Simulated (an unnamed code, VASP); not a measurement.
# CaO: VASP beside the unnamed code

The input POSCAR:

```
CaO
1.0
    3.3199366349      0.0000000000      0.0000000000
   -1.6599683174      2.8751494647      0.0000000000
    0.0000000000      0.0000000000      5.8143085363
Ca O
2 2
Direct
    0.0000000000      0.0000000000      0.0000000000
    0.0000000000      0.0000000000      0.5000000000
    0.3333333333      0.6666666667      0.2500000000
    0.6666666667      0.3333333333      0.7500000000
```

Contents of INCAR.step1:

```
PREC = Accurate ; ENCUT = 520
EDIFF = 1E-5 ; ISMEAR = 0
SIGMA = 0.01 ; LREAL = F
LASPH = T ; NELM = 60
ALGO = Normal ; ISIF = 2
LWAVE = T ; LCHARG = F
NBANDS = 24 ; GGA = PE
```

Contents of INCAR.step2:

```
PREC = Accurate ; ENCUT = 520
EDIFF = 1E-6 ; ISMEAR = 0
SIGMA = 0.01 ; LREAL = F
LASPH = T ; NELM = 60
ALGO = Normal ; ISIF = 2
LWAVE = F ; LCHARG = F
GGA = PE ; LHFCALC = T
AEXX = 0.05 ; HFSCREEN = 0.2078
PRECFOCK = Normal ; NBANDS = 24
ISTART = 1
```

File KPOINTS:

```
regular mesh
0
Gamma
  6 6 2
```

Input for the unnamed code:

```yaml
crystal:
  lattice:
    - [3.3199366349, 0.0, 0.0]
    - [-1.6599683174, 2.8751494647, 0.0]
    - [0.0, 0.0, 5.8143085363]
  atoms:
    - { symbol: Ca, position: [0.0, 0.0, 0.0] }
    - { symbol: Ca, position: [0.0, 0.0, 0.5] }
    - { symbol: O, position: [0.3333333333, 0.6666666667, 0.25] }
    - { symbol: O, position: [0.6666666667, 0.3333333333, 0.75] }
kpoints:
  mp_grid: { grid: [6, 6, 2] }
hamiltonian:
  xc:
    exchange: pbe
    correlation: pbe
    exx: { coeff: 0.05, omega: 0.2078 }
scf:
  occupations: { method: fixed }
  n_extra_bands: 5
output:
  forces: true
  stress: true
  eigenvalues: true
```

Alike in both runs: task single point; functional PBE-based screened hybrid with a share of 0.05 of exact exchange and HFSCREEN = 0.2078; k mesh 6 × 6 × 2; no spin polarisation.

|  | VASP | unnamed code |
| --- | --- | --- |
| version | VASP 6.6.1 | unnamed code |
| potentials or method | VASP PAW PBE potentials, release 64 (Ca_sv, O) | plane waves |
| plane-wave cutoff (eV) | 520 | 420 |
| occupations | gaussian, width 0.01 eV | fixed |
| valence electrons in the cell | 32 | 32 |

VASP gave:

* gap on the k mesh at the Fermi level (eV): 4.17
* pressure (GPa): 2.8
* traceless stress, the component that is largest in VASP (GPa): 0.45

**Question.** What did the unnamed code give for the same quantities?

**Answer.** gap on the k mesh at the Fermi level (eV): 4.18; pressure (GPa): 2.2; traceless stress, the component that is largest in VASP (GPa): 0.34.

VASP's potentials were made for PBE, not for PBE-based screened hybrid. The unnamed code's warnings: stress exchange threshold loose, stress scf threshold loose.

The k mesh is coarse, so the values compare programs but aren't converged.

Run times:

- unnamed code: 11 s of wall time on 4 threads of an Arm Neoverse N1, started by `dft run input.yaml --threads 4 --pin off --max-ram 3686MiB --backend cpu --events-out ev --progress --plain --runs-dir out`.

Each time is that of a single run on a shared host, so it is rough. A run may also have computed things that aren't shown. The unnamed code was a development build. These times show the scale of the cost.
